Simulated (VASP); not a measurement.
V2O5, 14 atoms in the cell. It takes space group Pmmn (No. 59, orthorhombic). Conventional cell: a = 3.545 Å, b = 11.498 Å, c = 4.345 Å, α = 90.00°, β = 90.00°, γ = 90.00°. Within 2.1 Å of V (site symmetry m) lie 5 O at 1.58 to 2.03 Å. Within 2.5 Å of O (site symmetry m) lie 3 V at 1.87 to 2.03 Å and 2 O at 2.38 Å. O (site symmetry mm2) has 2 V at 1.77 Å within 2.4 Å. Within 2.1 Å of O (site symmetry m) lie 1 V at 1.58 Å. 

```yaml
Program: VASP 6.6.1
Task: electric field gradients
Functional: LDA
Potentials_or_basis: VASP PAW LDA potentials, release 64 (V_sv, O)
Cutoff: 520 eV
k_mesh: 6 × 2 × 5
Occupations: fermi-dirac, width 0.02 eV
Spin: no spin polarisation
Dipole_correction: no
Further_INCAR_settings: ALGO = Normal; EDIFF = 1e-08; NBANDS = 69
```

Potentials or basis: VASP PAW LDA potentials, release 64 (V_sv, O).

Launch:

```console
$ cat potpaw_LDA.64/V_sv/POTCAR potpaw_LDA.64/O/POTCAR > POTCAR
$ mpirun -np 1 vasp_std > vasp.out
```

Hardware: 1 thread of Intel Xeon 8259CL, on a shared host.

Task: Estimate the wall time of this run.

Result: Wall time 14 min on 1 thread of Intel Xeon 8259CL, on a shared host, peak memory 0.34 GiB. Counts: scf iterations 23, k points 24.
